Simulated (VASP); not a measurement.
# CsNiN (P-6m2) in VASP: a series of runs

Runs on CsNiN. Level: PBE. Tasks: single point.

All numbers are computed with VASP 6.6.1; they aren't measurements. Logs are shortened: lines on timing, memory, paths and dates and some standing lists are left out, and cuts for length are marked.

**1. The cell of the first run**

The structure is hexagonal, space group P-6m2 (No. 187). Conventional cell: a = 5.537 Å, b = 5.537 Å, c = 3.447 Å, α = 90.00°, β = 90.00°, γ = 120.00°. Within 4.2 Å of Cs (site symmetry -6m2) lie 3 N at 3.20 Å and 2 Cs at 3.45 Å and 6 Ni at 3.63 Å. Within 2.3 Å of Ni (site symmetry -6m2) lie 2 N at 1.72 Å. Within 2.3 Å of N (site symmetry -6m2) lie 2 Ni at 1.72 Å.

**2. Single point, PBE**

INCAR reads:

```
PREC = Accurate ; ENCUT = 520
EDIFF = 1E-6 ; ISMEAR = -1
SIGMA = 0.05 ; LREAL = False
LASPH = True ; NELM = 100
ALGO = Normal ; ISIF = 2
LWAVE = False ; LCHARG = False
GGA = PE ; NBANDS = 19
```

KPOINTS reads:

```
regular mesh
0
Gamma
  6 6 8
```

POSCAR reads:

```
CsNiN
1.0
    5.5369659567      0.0000000000      0.0000000000
   -2.7684829784      4.7951531784      0.0000000000
    0.0000000000      0.0000000000      3.4466570000
Cs Ni N
1 1 1
Direct
    0.6666666667      0.3333333333      0.5000000000
    0.3333333333      0.6666666667      0.0000000000
    0.3333333333      0.6666666667      0.5000000000
```

Potentials or basis: VASP PAW PBE potentials, release 64 (Cs_sv, Ni, N).

The run is started by

```
cat potpaw_PBE.64/Cs_sv/POTCAR potpaw_PBE.64/Ni/POTCAR potpaw_PBE.64/N/POTCAR > POTCAR
mpirun -np 1 vasp_std > vasp.out
```

OUTCAR:

```text
PREC = Accurate
   ENCUT = 520
   EDIFF = 1E-6
   ISMEAR = -1
   LREAL = False
   LASPH = True
   NELM = 100
   ISIF = 2
   GGA = PE

 ion  position               nearest neighbor table
   1  0.667  0.333  0.500-
   2  0.333  0.667  0.000-   3 1.72   3 1.72
   3  0.333  0.667  0.500-   2 1.72   2 1.72

  LATTYP: Found a hexagonal cell.
 ALAT       =     5.5369659567
 C/A-ratio  =     0.6224811615

  Lattice vectors:

 A1 = (   5.5369659567,   0.0000000000,   0.0000000000)
 A2 = (  -2.7684829784,   4.7951531784,   0.0000000000)
 A3 = (   0.0000000000,   0.0000000000,   3.4466570000)

Analysis of symmetry for initial positions (statically):
=====================================================================
 Subroutine PRICEL returns:
 Original cell was already a primitive cell.

 Routine SETGRP: Setting up the symmetry group for a
 hexagonal supercell.

 Subroutine GETGRP returns: Found 12 space group operations
 (whereof 12 operations were pure point group operations)
 out of a pool of 24 trial point group operations.

The static configuration has the point symmetry D_3h.

Analysis of symmetry for dynamics (positions and initial velocities):
=====================================================================
 Subroutine PRICEL returns:
 Original cell was already a primitive cell.

 Routine SETGRP: Setting up the symmetry group for a
 hexagonal supercell.

 Subroutine GETGRP returns: Found 12 space group operations
 (whereof 12 operations were pure point group operations)
 out of a pool of 24 trial point group operations.

The dynamic configuration has the point symmetry D_3h.

 Subroutine INISYM returns: Found 12 space group operations
 (whereof 12 operations are pure point group operations),
 and found     1 'primitive' translations

----------------------------------------------------------------------------------------

                                     Primitive cell

  volume of cell :      91.5108

  direct lattice vectors                    reciprocal lattice vectors
     5.536965957  0.000000000  0.000000000     0.180604325  0.104271956  0.000000000
    -2.768482978  4.795153178  0.000000000     0.000000000  0.208543911  0.000000000
     0.000000000  0.000000000  3.446657000     0.000000000  0.000000000  0.290136210
[... 76 lines left out ...]
 SYSTEM =  unknown system
   PREC   = accura    normal or accurate (medium, high low for compatibility)
   ISTART =      0    job   : 0-new  1-cont  2-samecut
   ICHARG =      2    charge: 1-file 2-atom 10-const
   ISPIN  =      1    spin polarized calculation?
   LNONCOLLINEAR =      F non collinear calculations
   LSORBIT =      F    spin-orbit coupling
   LASPH  =      T    aspherical Exc in radial PAW
   ENCUT  =  520.0 eV  38.22 Ry    6.18 a.u.  10.30 10.30  6.41*2*pi/ulx,y,z
   NELM   =    100;   NELMIN=  2; NELMDL= -5     # of ELM steps
   EDIFF  = 0.1E-05   stopping-criterion for ELM
   LREAL  =      F    real-space projection
   EDIFFG = 0.1E-04   stopping-criterion for IOM
   NSW    =      0    number of steps for IOM
   IBRION =     -1    ionic relax: 0-MD 1-quasi-New 2-CG
   NFREE  =      0    steps in history (QN), initial steepest desc. (CG)
   ISIF   =      2    stress and relaxation
   ISYM   =      2    0-nonsym 1-usesym 2-fastsym
   POTIM  = 0.5000    time-step for ionic-motion
   TEBEG  =    0.0;   TEEND  =   0.0 temperature during run
   PSTRESS=    0.0 pullay stress
   NELECT =      24.0000    total number of electrons
   NUPDOWN=      -1.0000    fix difference up-down
   EMIN   =  10.00;   EMAX   =-10.00  energy-range for DOS
   EFERMI =   0.00;   METHOD = LEGACY
   ISMEAR =    -1;   SIGMA  =   0.05  broadening in eV -4-tet -1-fermi 0-gaus
   EFERMI_NEDOS =   21; number of points for ismear=-14 and -15
   IALGO  =     38    algorithm
   IMIX   =      4    mixing-type and parameters
     AMIX     =   0.40;   BMIX     =  1.00
     AMIX_MAG =   1.60;   BMIX_MAG =  1.00
  volume/ion in A,a.u.               =      30.50       205.85
  Fermi-wavevector in a.u.,A,eV,Ry     =   1.047903  1.980250 14.940569  1.098101
  Thomas-Fermi vector in A             =   2.182803
   LORBIT       =      0    0 simple, 1 ext, 2 COOP (PROOUT), +10 PAW based schemes
   GGA     = PE    functional components
   LHFCALC =     F    Hartree Fock is set to
   AEXX    =    0.0000 exact exchange contribution
   IVDW    =     0    specifies the selected vdW correction
   LEPSILON=     F    determine dielectric tensor
   LRPA    =     F    only Hartree local field effects (RPA)
 non-spin polarized calculation
  energy-cutoff  :      520.00
  volume of cell :       91.51
 maximum number of plane-waves:      2492
 NGX is ok and might be reduce to    42
   NGX = 21   NGY = 21   NGZ = 13

 number of electron      24.0000010 magnetization

 Free energy of the ion-electron system (eV)
  ---------------------------------------------------
  ext. energy  EPLUGINS =         0.00000000
  ---------------------------------------------------
  free energy    TOTEN  =       -14.26052475 eV

  energy without entropy =      -14.23458427  energy(sigma->0) =      -14.24755451

 E-fermi :   1.3908     XC(G=0):  -7.6454

 val. band max:        1.3667346350   @ k =   0.3333   0.3333   0.2500
 cond. band min:       1.3945673683   @ k =   0.1667  -0.0000   0.2500
 fundamental gap:      0.0278327333
 Fermi energy:         1.3908161645

 k-point     1 :       0.0000    0.0000    0.0000
  band No.  band energies     occupation
      1     -20.8315      2.00000
      2     -12.7080      2.00000
      3      -7.6060      2.00000
      4      -7.6060      2.00000
      5      -6.3186      2.00000
      6      -0.7874      2.00000
[... 505 lines left out ...]
      6      -4.4404      2.00000
[... 11 lines left out ...]
     18       7.9196      0.00000
     19       7.9502      0.00000

 [... further k-points ...]
[... 5 lines left out ...]
  --------------------------------------------------------------------------------------
  -------------------------------------------------------------------------------------
  Total        0.0234000      0.0234000      0.0408161     -0.0000000      0.0000000      0.0000000
  in kB        0.4096889      0.4096889      0.7146106     -0.0000000      0.0000000      0.0000000
  external PRESSURE =       0.5113295 kB  Pullay stress =       0.0000000 kB

 VOLUME and BASIS-vectors are now :
 -----------------------------------------------------------------------------
  energy-cutoff  :      520.00
  volume of cell :       91.51
      direct lattice vectors                 reciprocal lattice vectors
     5.536965957  0.000000000  0.000000000     0.180604325  0.104271956  0.000000000
    -2.768482978  4.795153178  0.000000000     0.000000000  0.208543911  0.000000000
     0.000000000  0.000000000  3.446657000     0.000000000  0.000000000  0.290136210

 POSITION                                       TOTAL-FORCE (eV/Angst)
 -----------------------------------------------------------------------------------
      2.76848      1.59838      1.72333        -0.000000      0.000000      0.000000
     -0.00000      3.19677      0.00000         0.000000     -0.000000      0.000000
     -0.00000      3.19677      1.72333         0.000000      0.000000      0.000000
 -----------------------------------------------------------------------------------
    total drift:                               -0.000000      0.000000     -0.000000

  FREE ENERGIE OF THE ION-ELECTRON SYSTEM (eV)
  ---------------------------------------------------
  free  energy   TOTEN  =       -14.2605247518 eV

  energy  without entropy=      -14.2345842658  energy(sigma->0) =      -14.24755451
```

stdout:

```text
POSCAR found type information on POSCAR CsNiN
 POSCAR found :  3 types and       3 ions
 scaLAPACK will be used
 LDA part: xc-table for (Slater+PW92), standard interpolation
 POSCAR, INCAR and KPOINTS ok, starting setup
 FFT: planning ... GRIDC
 FFT: planning ... GRID_SOFT
 FFT: planning ... GRID
 WAVECAR not read
 entering main loop
```

It took 55 s on 1 thread of Intel Xeon Platinum 8488C (Sapphire Rapids), shared host; peak memory 0.25 GiB.

Results:

* Free energy: -14.2605 eV
* Pressure: 0.1 GPa
* Band gap on the k mesh: zero (band 12 reaches 2.77 eV, above the bottom of band 13 at 0.31 eV)

Caveat: spin-orbit coupling is left out, which moves the levels of the heavy elements; the run has no spin polarisation.

**3. Single point, PBE, collinear spin, ferromagnetic start**

This run uses another cell than the first one, of 32.33 Å³/atom, 1.060 times its volume.

INCAR reads:

```
PREC     = Accurate       # precision mode
ENCUT    = 520            # plane-wave cutoff, eV
EDIFF    = 1E-6           # SCF threshold, eV
ISMEAR   = -1             # smearing method
SIGMA    = 0.05           # smearing width, eV
LREAL    = False          # projectors in reciprocal space
LASPH    = True           # aspherical terms in the spheres
NELM     = 150            # most SCF steps
ALGO     = Normal         # electronic algorithm
ISIF     = 2              # what is computed and relaxed
LWAVE    = False          # write WAVECAR
LCHARG   = True           # write CHGCAR
ISPIN    = 2              # spin polarisation
MAGMOM   = 0 1 0          # initial moments
LORBIT   = 11             # projections on sites
LMAXMIX  = 4              # l up to which the mixer works
GGA      = PE             # functional
LELF     = True           # ELF
LVHAR    = True         
NBANDS   = 23             # bands
```

KPOINTS is that of step 2.

POSCAR reads:

```
CsNiN
1.0
    5.6455614868      0.0000000000      0.0000000000
   -2.8227807434      4.8891996662      0.0000000000
    0.0000000000      0.0000000000      3.5142556717
Cs Ni N
1 1 1
Direct
    0.6666666667      0.3333333333      0.5000000000
    0.3333333333      0.6666666667      0.0000000000
    0.3333333333      0.6666666667      0.5000000000
```

Potentials or basis: VASP PAW PBE potentials, release 64 (Cs_sv, Ni, N).

The run is started by

```
cat potpaw_PBE.64/Cs_sv/POTCAR potpaw_PBE.64/Ni/POTCAR potpaw_PBE.64/N/POTCAR > POTCAR
mpirun -np 1 vasp_std > vasp.out
```

Run time: 2.1 min. Hardware: 1 thread of Intel Xeon Platinum 8375C at 2.90GHz (Ice Lake), shared host; peak memory 0.33 GiB.

Results (log left out):

* Free energy: -14.2277 eV
* Pressure: -2.1 GPa
* Net moment: 0.42 μB per cell
* Site moments: Cs +0.01; Ni +0.24; N +0.10 μB
* Valence electrons inside the program's atomic spheres: Cs 6.58; Ni 9.45; N 3.59

Stress tensor (GPa, compression positive):
```
-0.65  0.00  0.00
 0.00 -0.65  0.00
 0.00  0.00 -5.06
```

Levels at points of the mesh, in eV from the Fermi level:
Spin up:
```
           k point  band 9  band 10  band 11  band 12  band 13  band 14  band 15  band 16  band 17  band 18
(0.00, 0.00, 0.00)   -2.00    -1.91    -1.91    -1.05    -1.05     1.83     3.34     4.88     4.88     7.55
(0.50, 0.00, 0.00)   -1.90    -1.87    -1.65    -1.13    -1.08     2.45     3.22     4.21     5.45     5.73
(0.00, 0.00, 0.50)   -1.10    -1.10    -0.89     1.10     1.10     3.02     3.02     4.47     5.89     5.96
(0.50, 0.00, 0.50)   -1.18    -1.05    -1.03     1.10     1.21     2.38     2.78     5.23     5.63     6.78
```
Spin down:
```tsv
k point	band 9	band 10	band 11	band 12	band 13	band 14
(0.00, 0.00, 0.00)	-1.90	-1.53	-1.53	-0.89	-0.89	1.89
(0.50, 0.00, 0.00)	-1.53	-1.52	-1.52	-0.98	-0.92	2.48
(0.00, 0.00, 0.50)	-0.95	-0.95	-0.80	1.46	1.46	3.03
(0.50, 0.00, 0.50)	-1.09	-0.90	-0.87	1.45	1.57	2.39
```

Caveat: spin-orbit coupling is left out, which moves the levels of the heavy elements; a cell with one magnetic atom can't hold antiferromagnetic order, which such compounds often take.
